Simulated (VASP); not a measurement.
A run of VASP 6.6.1 is set up as follows.

Contents of INCAR:

```
SYSTEM = FeCu
PREC     = Accurate       ! precision mode
ENCUT    = 820            ! plane-wave cutoff, eV
EDIFF    = 1E-6           ! SCF threshold, eV
ISMEAR   = -1             ! smearing method
SIGMA    = 0.03           ! smearing width, eV
LREAL    = .False.        ! projectors in reciprocal space
LASPH    = .True.         ! aspherical terms in the spheres
NELM     = 200            ! most SCF steps
ALGO     = Normal         ! electronic algorithm
ISIF     = 2              ! what is computed and relaxed
LWAVE    = .False.        ! write WAVECAR
LCHARG   = .False.        ! write CHGCAR
ISPIN    = 2              ! spin polarisation
MAGMOM   = 0.65 0         ! initial moments
LORBIT   = 11             ! projections on sites
NUPDOWN  = 0.65           ! fixed moment
LMAXMIX  = 4              ! l up to which the mixer works
GGA      = PE             ! functional
NBANDS   = 28             ! bands
GGA_COMPAT= .False.
```

The input KPOINTS:

```
Automatic mesh
0
Gamma
  12 12 7
  0 0 0
```

POSCAR

```
FeCu
1.0
    1.4382720000     -1.9879340000      0.0000000000
    1.4382720000      1.9879340000      0.0000000000
    0.0000000000      0.0000000000      4.1381350000
Fe Cu
1 1
Direct
    0.0000000000      0.0000000000      0.0000000000
    0.5000000000      0.5000000000      0.5000000000
```

Potentials or basis: VASP PAW PBE potentials, release 64 (Fe_sv, Cu_sv_GW).

Run with:

```bash
$ cat potpaw_PBE.64/Fe_sv/POTCAR potpaw_PBE.64/Cu_sv_GW/POTCAR > POTCAR
$ mpirun -np 1 vasp_std > vasp.out
```

**Question.** What does it give for the pressure?

**Answer.** -8.3 GPa.

Stress tensor (GPa, compression positive):
```
-11.60   0.00   0.00
  0.00  -8.80   0.00
  0.00   0.00  -4.57
```

Caveat: the stress differs along the axes, from -12 to -5 GPa; the total moment is fixed, so each spin has its own Fermi level and the state may be an excited one.

Run time: the PBE single point behind this (2 atoms in its input) needed 6.9 min on one MPI rank of Intel Xeon Platinum 8488C (Sapphire Rapids). The host was shared with other jobs.
